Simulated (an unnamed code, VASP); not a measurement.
# One calculation of SnO, two programs

```
CELL_PARAMETERS angstrom
2.73695 -2.73588 0.00550
2.73695 2.73588 0.00550
-0.01044 0.00000 5.05737
ATOMIC_POSITIONS crystal
Sn 0.25001 0.25001 0.22924
Sn 0.74999 0.74999 0.77076
O 0.75000 0.25000 0.00000
O 0.25000 0.75000 0.00000
```

Alike in both runs: functional PBE; k mesh 4 × 4 × 4; occupations gaussian, width 0.1 eV; no spin polarisation.

The unnamed code relaxed the structure, and its values are those at the end. VASP's run is a single point on that final structure, the one shown.

|  | VASP | unnamed code |
| --- | --- | --- |
| version | VASP 6.6.1 | unnamed code |
| potentials or method | VASP PAW PBE potentials, release 64 (Sn_d, O_h) | scalar-relativistic, plane waves, PAW |
| plane-wave cutoff (eV) | 1340 | 420 |
| valence electrons in the cell | 40 | 40 |

|  | VASP | unnamed code | unnamed code less VASP |
| --- | --- | --- | --- |
| gap on the k mesh at the Fermi level (eV) | 0.50 | 0.49 | -0.011 |
| least direct gap on the mesh (eV) | 1.92 | 1.94 | +0.028 |
| pressure (GPa) | 0.1 | 0.0 | -0.13 |
| rms of the force components (eV/Å) | 0.018 | 0.010 | -0.0086 |

Cost of the runs:

- unnamed code: 54 s of wall time on 1 thread of an Intel Xeon at 2.5 GHz (Skylake/Cascade Lake), started by `dft run input.yaml --threads 1 --pin off --max-ram 2560MiB --backend cpu --events-out ev --progress --plain --runs-dir out`.

Each run was timed once on a shared host, so it is rough. The unnamed code's time covers its whole relaxation, of 10 steps. The unnamed code was a development build. These times show the scale of the cost.
